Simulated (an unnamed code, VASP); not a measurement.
# WC in VASP and in the unnamed code

```
W C
1.0
     2.92189    0.00000    0.00000
    -1.46095    2.53043    0.00000
     0.00000    0.00000    2.84726
W C
1 1
Direct
  0.00000 0.00000 0.00000
  0.33333 0.66667 0.50000
```

Alike in both runs: functional PBE; k mesh 18 × 18 × 14; occupations gaussian, width 0.1 eV; no spin polarisation.

The unnamed code relaxed the structure, and its values are those at the end. VASP's run is a single point on that final structure, the one shown.

|  | VASP | unnamed code |
| --- | --- | --- |
| version | VASP 6.6.1 | unnamed code |
| potentials or method | VASP PAW PBE potentials, release 64 (W_sv, C_h) | scalar-relativistic, plane waves, PAW |
| plane-wave cutoff (eV) | 1300 | 420 |
| valence electrons in the cell | 18 | 18 |

The unnamed code gave:

| Quantity | Value |
| --- | --- |
| gap on the k mesh at the Fermi level (eV) | none |
| pressure (GPa) | 0.0 |

Task: Estimate VASP's values.

Result: gap on the k mesh at the Fermi level (eV): none; pressure (GPa): 0.9.

A gap of «none» marks a metal or a gap that the smearing closes.

Neither program's run includes spin-orbit coupling.

How long it took:

|  | VASP | unnamed code |
| --- | --- | --- |
| wall time | not given | 9.6 s |
| run on | 1 core | 4 threads |
| processor | Intel Xeon Platinum 8259CL (Skylake/Cascade Lake) | Intel Xeon Platinum 8259CL (Skylake/Cascade Lake) |
| launch command | `mpirun -np 1 vasp_std > vasp.out` | `dft run input.yaml --threads 4 --pin off --max-ram 10240MiB --backend cpu --events-out ev --progress --plain --runs-dir out` |

Each run was timed once on a host shared with other jobs, which can slow it. The unnamed code's time covers its whole relaxation, of 4 steps. The unnamed code was a development build.
